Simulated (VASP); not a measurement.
# AlN (P6_3mc) in VASP: single point with PBE

Aim: the single point of AlN with PBE.

Everything below comes from runs of VASP 6.6.1. Logs are shortened: lines on timing, memory, paths and dates and some standing lists are left out, and cuts for length are marked.

### 1 The cell of the first run

Symmetry: P6_3mc, No. 186, hexagonal system. The conventional cell has a = 3.113 Å, b = 3.113 Å, c = 4.981 Å, α = 90.00°, β = 90.00°, γ = 120.00°. Al (site symmetry 3m) has 4 N at 1.89 Å within 2.5 Å. N (site symmetry 3m) has 4 Al at 1.89 Å within 2.5 Å.

### 2 Single point, PBE

INCAR reads:

```
SYSTEM = AlN
PREC = Accurate
ENCUT = 600
EDIFF = 1E-6
ISMEAR = 0
SIGMA = 0.01
LREAL = .FALSE.
LASPH = .TRUE.
NELM = 120
ALGO = Normal
ISIF = 2
LWAVE = .FALSE.
LCHARG = .TRUE.
GGA = PE
LELF = .TRUE.
LVHAR = .TRUE.
NBANDS = 16
GGA_COMPAT = .FALSE.
```

KPOINTS reads:

```
Automatic mesh
0
G
  6 6 4
  0 0 0
```

POSCAR reads:

```
AlN
1.0
    3.1130000000      0.0000000000      0.0000000000
   -1.5565000000      2.6959370000      0.0000000000
    0.0000000000      0.0000000000      4.9810000000
Al N
2 2
Direct
    0.3333333333      0.6666666667      0.0000000000
    0.6666666667      0.3333333333      0.5000000000
    0.3333333333      0.6666666667      0.3800000000
    0.6666666667      0.3333333333      0.8800000000
```

Potentials or basis: VASP PAW PBE potentials, release 64 (Al, N).

Launch:

```
> cat potpaw_PBE.64/Al/POTCAR potpaw_PBE.64/N/POTCAR > POTCAR
> mpirun -np 1 vasp_std > vasp.out
```

OUTCAR:

```text
SYSTEM = AlN
   PREC = Accurate
   ENCUT = 600
   EDIFF = 1E-6
   ISMEAR = 0
   LREAL = .FALSE.
   LASPH = .TRUE.
   NELM = 120
   ISIF = 2
   GGA = PE

 ion  position               nearest neighbor table
   1  0.333  0.667  0.000-   3 1.89   4 1.89   4 1.89   4 1.89   2 3.07   2 3.07   2 3.07   2 3.07
                             2 3.07   2 3.07
   2  0.667  0.333  0.500-   4 1.89   3 1.89   3 1.89   3 1.89   1 3.07   1 3.07   1 3.07   1 3.07
                             1 3.07   1 3.07
   3  0.333  0.667  0.380-   1 1.89   2 1.89   2 1.89   2 1.89
   4  0.667  0.333  0.880-   2 1.89   1 1.89   1 1.89   1 1.89

  LATTYP: Found a hexagonal cell.
 ALAT       =     3.1130000000
 C/A-ratio  =     1.6000642467

  Lattice vectors:

 A1 = (   3.1130000000,   0.0000000000,   0.0000000000)
 A2 = (  -1.5565000000,   2.6959370000,   0.0000000000)
 A3 = (   0.0000000000,   0.0000000000,   4.9810000000)

Analysis of symmetry for initial positions (statically):
=====================================================================
 Subroutine PRICEL returns:
 Original cell was already a primitive cell.

 Routine SETGRP: Setting up the symmetry group for a
 hexagonal supercell.

 Subroutine GETGRP returns: Found 12 space group operations
 (whereof  6 operations were pure point group operations)
 out of a pool of 24 trial point group operations.

The static configuration has the point symmetry C_3v.
 The point group associated with its full space group is C_6v.

Analysis of symmetry for dynamics (positions and initial velocities):
=====================================================================
 Subroutine PRICEL returns:
 Original cell was already a primitive cell.

 Routine SETGRP: Setting up the symmetry group for a
 hexagonal supercell.

 Subroutine GETGRP returns: Found 12 space group operations
 (whereof  6 operations were pure point group operations)
 out of a pool of 24 trial point group operations.

The dynamic configuration has the point symmetry C_3v.
 The point group associated with its full space group is C_6v.

 Subroutine INISYM returns: Found 12 space group operations
 (whereof  6 operations are pure point group operations),
 and found     1 'primitive' translations

----------------------------------------------------------------------------------------

                                     Primitive cell

  volume of cell :      41.8028

  direct lattice vectors                    reciprocal lattice vectors
     3.113000000  0.000000000  0.000000000     0.321233537  0.185464275  0.000000000
    -1.556500000  2.695937000  0.000000000     0.000000000  0.370928549  0.000000000
     0.000000000  0.000000000  4.981000000     0.000000000  0.000000000  0.200762899

  length of vectors
     3.113000000  3.112999929  4.981000000     0.370928541  0.370928549  0.200762899

  position of ions in fractional coordinates (direct lattice)
     0.333333333  0.666666667  0.000000000
     0.666666667  0.333333333  0.500000000
     0.333333333  0.666666667  0.380000000
     0.666666667  0.333333333  0.880000000

  ion indices of the primitive-cell ions
   primitive index   ion index
                 1           1
                 2           2
                 3           3
                 4           4

----------------------------------------------------------------------------------------

 KPOINTS: Automatic mesh

Automatic generation of k-mesh.
 Grid dimensions read from file:
 generate k-points for:    6    6    4

 Generating k-lattice:

  Cartesian coordinates                     Fractional coordinates (reciprocal lattice)
     0.053538923  0.030910712  0.000000000     0.166666667  0.000000000  0.000000000
     0.000000000  0.061821425  0.000000000     0.000000000  0.166666667  0.000000000
     0.000000000  0.000000000  0.050190725     0.000000000  0.000000000  0.250000000

  Length of vectors
     0.061821423  0.061821425  0.050190725

  Shift w.r.t. Gamma in fractional coordinates (k-lattice)
     0.000000000  0.000000000  0.000000000

 Subroutine IBZKPT returns following result:
 ===========================================

 Found     21 irreducible k-points:

 Following reciprocal coordinates:
            Coordinates               Weight
  0.000000  0.000000  0.000000      1.000000
  0.166667 -0.000000  0.000000      6.000000
  0.333333 -0.000000  0.000000      6.000000
  0.500000  0.000000  0.000000      3.000000
  0.166667  0.166667  0.000000      6.000000
  0.333333  0.166667  0.000000     12.000000
[... 13 lines left out ...]
  0.333333  0.166667  0.500000     12.000000
  0.333333  0.333333  0.500000      2.000000
   k-points           NKPTS =     21   k-points in BZ     NKDIM =     21   number of bands    NBANDS=     16
   number of dos      NEDOS =    301   number of ions     NIONS =      4
   total plane-waves  NPLWV =  31360
   dimension x,y,z NGX =    28 NGY =   28 NGZ =   40
   dimension x,y,z NGXF=    56 NGYF=   56 NGZF=   80
   ions per type =               2   2
   NGX,Y,Z   is equivalent  to a cutoff of  14.95, 14.95, 13.35 a.u.
   NGXF,Y,Z  is equivalent  to a cutoff of  29.91, 29.91, 26.70 a.u.
 SYSTEM =  AlN
   PREC   = accura    normal or accurate (medium, high low for compatibility)
   ISTART =      0    job   : 0-new  1-cont  2-samecut
   ICHARG =      2    charge: 1-file 2-atom 10-const
   ISPIN  =      1    spin polarized calculation?
   LNONCOLLINEAR =      F non collinear calculations
   LSORBIT =      F    spin-orbit coupling
   LASPH  =      T    aspherical Exc in radial PAW
   ENCUT  =  600.0 eV  44.10 Ry    6.64 a.u.   6.22  6.22  9.95*2*pi/ulx,y,z
   NELM   =    120;   NELMIN=  2; NELMDL= -5     # of ELM steps
   EDIFF  = 0.1E-05   stopping-criterion for ELM
   LREAL  =      F    real-space projection
[... 7 lines left out ...]
   TEBEG  =    0.0;   TEEND  =   0.0 temperature during run
   PSTRESS=    0.0 pullay stress
   NELECT =      16.0000    total number of electrons
   NUPDOWN=      -1.0000    fix difference up-down
   EMIN   =  10.00;   EMAX   =-10.00  energy-range for DOS
   EFERMI =   0.00;   METHOD = LEGACY
   ISMEAR =     0;   SIGMA  =   0.01  broadening in eV -4-tet -1-fermi 0-gaus
   EFERMI_NEDOS =   21; number of points for ismear=-14 and -15
   IALGO  =     38    algorithm
   IMIX   =      4    mixing-type and parameters
     AMIX     =   0.40;   BMIX     =  1.00
     AMIX_MAG =   1.60;   BMIX_MAG =  1.00
  volume/ion in A,a.u.               =      10.45        70.52
  Fermi-wavevector in a.u.,A,eV,Ry     =   1.188629  2.246183 19.222843  1.412839
  Thomas-Fermi vector in A             =   2.324754
   LORBIT       =      0    0 simple, 1 ext, 2 COOP (PROOUT), +10 PAW based schemes
   GGA     = PE    functional components
   LHFCALC =     F    Hartree Fock is set to
   AEXX    =    0.0000 exact exchange contribution
   IVDW    =     0    specifies the selected vdW correction
   LEPSILON=     F    determine dielectric tensor
   LRPA    =     F    only Hartree local field effects (RPA)
 non-spin polarized calculation
 Gauss-broadening in eV      SIGMA  =   0.01
  energy-cutoff  :      600.00
  volume of cell :       41.80
 maximum number of plane-waves:      1412
 NGX is ok and might be reduce to    28

 number of electron      16.0000000 magnetization

 Free energy of the ion-electron system (eV)
  ---------------------------------------------------
  ext. energy  EPLUGINS =         0.00000000
  ---------------------------------------------------
  free energy    TOTEN  =       -29.77301817 eV

  energy without entropy =      -29.77301817  energy(sigma->0) =      -29.77301817

 E-fermi :   6.1803     XC(G=0): -10.9067

 val. band max:        6.1220417331   @ k =   0.0000   0.0000   0.0000
 cond. band min:      10.3455870415   @ k =   0.0000   0.0000   0.0000
 fundamental gap:      4.2235453084
 Fermi energy:         6.1803364094

 k-point     1 :       0.0000    0.0000    0.0000
  band No.  band energies     occupation
      1      -9.0376      2.00000
      2      -6.8892      2.00000
      3       0.1486      2.00000
      4       5.2904      2.00000
      5       5.2904      2.00000
      6       5.9425      2.00000
[... 8 lines left out ...]
     15      19.2859      0.00000
     16      19.2859      0.00000

 k-point     2 :       0.1667   -0.0000    0.0000
  band No.  band energies     occupation
      1      -8.6915      2.00000
      2      -6.7028      2.00000
      3       0.5638      2.00000
      4       3.8711      2.00000
      5       4.6533      2.00000
      6       4.8980      2.00000
[... 8 lines left out ...]
     15      18.5087      0.00000
     16      18.9259      0.00000

 k-point     3 :       0.3333   -0.0000    0.0000
  band No.  band energies     occupation
      1      -7.7985      2.00000
      2      -6.3731      2.00000
      3       1.6444      2.00000
      4       1.7171      2.00000
      5       2.8318      2.00000
      6       4.3080      2.00000
[... 8 lines left out ...]
     15      18.2451      0.00000
     16      20.5344      0.00000

 k-point     4 :       0.5000    0.0000    0.0000
  band No.  band energies     occupation
      1      -7.0762      2.00000
      2      -6.3809      2.00000
      3       0.7036      2.00000
      4       1.9904      2.00000
      5       2.7919      2.00000
      6       4.0621      2.00000
[... 8 lines left out ...]
     15      18.9795      0.00000
     16      21.3153      0.00000
[... 267 lines left out ...]
 k-point    19 :       0.1667    0.1667    0.5000
  band No.  band energies     occupation
      1      -7.3431      2.00000
      2      -7.3431      2.00000
      3       1.9316      2.00000
      4       1.9316      2.00000
      5       4.3175      2.00000
      6       4.3175      2.00000
[... 8 lines left out ...]
     15      19.0829      0.00000
     16      19.0829      0.00000

 k-point    20 :       0.3333    0.1667    0.5000
  band No.  band energies     occupation
      1      -6.7225      2.00000
      2      -6.7225      2.00000
      3       0.9927      2.00000
      4       0.9927      2.00000
      5       3.5246      2.00000
      6       3.5246      2.00000
[... 8 lines left out ...]
     15      19.6023      0.00000
     16      19.6023      0.00000

 k-point    21 :       0.3333    0.3333    0.5000
  band No.  band energies     occupation
      1      -6.4983      2.00000
      2      -6.4983      2.00000
      3       1.3089      2.00000
      4       1.3089      2.00000
      5       2.2949      2.00000
      6       2.2949      2.00000
[... 8 lines left out ...]
     15      19.9841      0.00000
     16      19.9841      0.00000

------------------------ aborting loop because EDIFF is reached ----------------------------------------

  FORCE on cell =-STRESS in cart. coord.  units (eV):
  Direction    XX          YY          ZZ          XY          YZ          ZX
  --------------------------------------------------------------------------------------
  -------------------------------------------------------------------------------------
  Total        0.7296170      0.7296170      1.1544229      0.0000000     -0.0000000      0.0000000
  in kB       27.9640552     27.9640535     44.2456026      0.0000000     -0.0000000      0.0000000
  external PRESSURE =      33.3912371 kB  Pullay stress =       0.0000000 kB

 VOLUME and BASIS-vectors are now :
 -----------------------------------------------------------------------------
  energy-cutoff  :      600.00
  volume of cell :       41.80
      direct lattice vectors                 reciprocal lattice vectors
     3.113000000  0.000000000  0.000000000     0.321233537  0.185464275  0.000000000
    -1.556500000  2.695937000  0.000000000     0.000000000  0.370928549  0.000000000
     0.000000000  0.000000000  4.981000000     0.000000000  0.000000000  0.200762899

 POSITION                                       TOTAL-FORCE (eV/Angst)
 -----------------------------------------------------------------------------------
     -0.00000      1.79729      0.00000         0.000000      0.000000     -0.130110
      1.55650      0.89865      2.49050         0.000000      0.000000     -0.130110
     -0.00000      1.79729      1.89278        -0.000000     -0.000000      0.130110
      1.55650      0.89865      4.38328         0.000000     -0.000000      0.130110
 -----------------------------------------------------------------------------------
    total drift:                               -0.000000      0.000000      0.000403

  FREE ENERGIE OF THE ION-ELECTRON SYSTEM (eV)
  ---------------------------------------------------
  free  energy   TOTEN  =       -29.7730181656 eV

  energy  without entropy=      -29.7730181656  energy(sigma->0) =      -29.77301817
```

Wall time 36 s (1 thread of Intel Xeon 8481C, shared host); peak memory 0.17 GiB.

Results:

* Free energy: -29.7730 eV
* Pressure: 3.3 GPa
* Largest force: 0.130 eV/Å
* Band gap on the k mesh: 4.22 eV

Forces on the atoms (eV/Å):
```
Al   0.000  0.000 -0.130
Al   0.000  0.000 -0.130
N    0.000  0.000  0.130
N    0.000  0.000  0.130
```

Stress tensor (GPa, compression positive):
```
2.80 0.00 0.00
0.00 2.80 0.00
0.00 0.00 4.42
```

Caveat: the cell stands under pressure.
